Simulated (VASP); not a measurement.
C, 2 atoms in the cell. The cell holds a slab with vacuum, 2 atoms: a = 2.638 Å, b = 2.638 Å, c = 28.000 Å, α = 90.00°, β = 90.00°, γ = 120.00°.  This cell differs from its parent crystal: biaxial strain +0.070, then relaxed in part.

| Quantity | Value |
| --- | --- |
| Program | VASP 6.6.1 |
| Task | single point |
| Functional | PBE |
| Dispersion | D3(BJ) |
| Potentials or basis | VASP PAW PBE potentials, release 64 (C) |
| Cutoff | 520 eV |
| k mesh | 18 × 18 × 1 |
| Occupations | gaussian, width 0.1 eV |
| Spin | no spin polarisation |
| Dipole correction | yes |
| Further INCAR settings | ALGO = Normal; EDIFF = 1e-06; NBANDS = 11 |

Potentials or basis: VASP PAW PBE potentials, release 64 (C).

Command:

```console
$ cat potpaw_PBE.64/C/POTCAR > POTCAR
$ mpirun -np 1 vasp_std > vasp.out
```

Hardware: 1 thread of Intel Xeon 8259CL, with other jobs on the host.

Question: How long does it take, and how much memory?

Answer: It took 2.8 min on 1 thread of Intel Xeon 8259CL, on a shared host, peak memory 0.29 GiB. Counts: scf iterations 20, k points 37.
